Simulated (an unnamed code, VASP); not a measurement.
Two plane-wave programs on Pd

The input INCAR:

```
PREC     = Accurate       # precision mode
ENCUT    = 400            # plane-wave cutoff, eV
EDIFF    = 1E-6           # SCF threshold, eV
ISMEAR   = 1              # smearing method
SIGMA    = 0.1            # smearing width, eV
LREAL    = False          # projectors in reciprocal space
LASPH    = True           # aspherical terms in the spheres
NELM     = 120            # most SCF steps
ALGO     = Normal         # electronic algorithm
ISIF     = 2              # what is computed and relaxed
LWAVE    = False          # write WAVECAR
LCHARG   = False          # write CHGCAR
LDIPOL   = True         
IDIPOL   = 3            
DIPOL    = 0.5 0.5 0.389
GGA      = PS             # functional
IVDW     = 13             # dispersion correction
NBANDS   = 94             # bands
GGA_COMPAT= False        
NELMDL   = -8
```

File KPOINTS:

```
regular mesh
0
Gamma
  9 9 1
```

The input POSCAR:

```
Pd
1.0
    0.0000000285      5.4225969187      0.0000000000
   -4.6961067004     -2.7112984347      0.0000000000
    0.0000000000      0.0000000000     26.7196930852
Pd
16
Direct
    0.0000000000      0.0000000000      0.2619790571
    1.0000000000      0.5000000000      0.2619790571
    0.5000000000      0.0000000000      0.2619790571
    0.5000000000      0.5000000000      0.2619790571
    0.3331842198      0.1667652896      0.3467456958
    0.3332347104      0.6664189303      0.3467456958
    0.8335810697      0.1668157802      0.3467456958
    0.8333333333      0.6666666667      0.3463901973
    0.6673455998      0.3333510969      0.4303400279
    0.6660054971      0.8326544002      0.4303400279
    0.1666666667      0.3333333333      0.4311502442
    0.1666489031      0.8339945029      0.4303400279
    0.0015960995      0.5013040392      0.5157117526
   -0.0013040392      0.0002920603      0.5157117526
    0.4997079397      0.4984039005      0.5157117526
    0.5000000000      1.0000000000      0.5148309592
```

Input for the unnamed code:

```yaml
crystal:
  lattice:
    - [2.85e-08, 5.4225969187, 0.0]
    - [-4.6961067004, -2.7112984347, 0.0]
    - [0.0, 0.0, 26.7196930852]
  atoms:
    - { symbol: Pd, position: [0.0, 0.0, 0.2619790571] }
    - { symbol: Pd, position: [1.0, 0.5, 0.2619790571] }
    - { symbol: Pd, position: [0.5, 0.0, 0.2619790571] }
    - { symbol: Pd, position: [0.5, 0.5, 0.2619790571] }
    - { symbol: Pd, position: [0.3331842198, 0.1667652896, 0.3467456958] }
    - { symbol: Pd, position: [0.3332347104, 0.6664189303, 0.3467456958] }
    - { symbol: Pd, position: [0.8335810697, 0.1668157802, 0.3467456958] }
    - { symbol: Pd, position: [0.8333333333, 0.6666666667, 0.3463901973] }
    - { symbol: Pd, position: [0.6673455998, 0.3333510969, 0.4303400279] }
    - { symbol: Pd, position: [0.6660054971, 0.8326544002, 0.4303400279] }
    - { symbol: Pd, position: [0.1666666667, 0.3333333333, 0.4311502442] }
    - { symbol: Pd, position: [0.1666489031, 0.8339945029, 0.4303400279] }
    - { symbol: Pd, position: [0.0015960995, 0.5013040392, 0.5157117526] }
    - { symbol: Pd, position: [-0.0013040392, 0.0002920603, 0.5157117526] }
    - { symbol: Pd, position: [0.4997079397, 0.4984039005, 0.5157117526] }
    - { symbol: Pd, position: [0.5, 1.0, 0.5148309592] }
basis:
  ecutwfc: 420
kpoints:
  mp_grid: { grid: [9, 9, 1] }
hamiltonian:
  xc: pbesol
  dispersion: d4
  pseudopotentials: { kind: paw, paw: { folder: soft_1 } }
scf:
  occupations: { method: methfessel_paxton, width: 0.1 }
  n_extra_bands: 16
  max_iter: 160
output:
  forces: true
  eigenvalues: true
efield:
  axis: 3
  dipole_correction: true
```

Alike in both runs: task single point; functional PBEsol; dispersion D4; k mesh 9 × 9 × 1; occupations methfessel-paxton of order 1, width 0.1 eV; no spin polarisation.

|  | VASP | unnamed code |
| --- | --- | --- |
| version | VASP 6.6.1 | unnamed code |
| potentials or method | VASP PAW PBE potentials, release 64 (Pd) | scalar-relativistic, plane waves, PAW |
| plane-wave cutoff (eV) | 400 | 420 |
| valence electrons in the cell | 160 | 288 |

VASP gave:

| Property | Result |
| --- | --- |
| gap on the k mesh at the Fermi level (eV) | none |
| rms of the force components (eV/Å) | 0.049 |

Problem. Which values does the unnamed code return?

Solution. gap on the k mesh at the Fermi level (eV): none; rms of the force components (eV/Å): 0.046.

VASP's potentials were made for PBE, not for PBEsol, and the unnamed code warns of the same on its side. Atom by atom the forces differ by 0.005 eV/Å (rms over components). A gap of «none» marks a metal or a gap that the smearing closes. VASP's potentials hold 160 valence electrons a cell and the unnamed code's 288, so a difference there can come from the potentials and not from the codes.

Cost of the runs:

- unnamed code: 12 s of wall time on 1 NVIDIA H100 GPU, with 2 threads of an AMD EPYC 7R13 (Zen 3).

Each run was timed once on a shared host, so it is rough. A run may also have computed things that aren't shown. The unnamed code was a development build. These times show the scale of the cost.
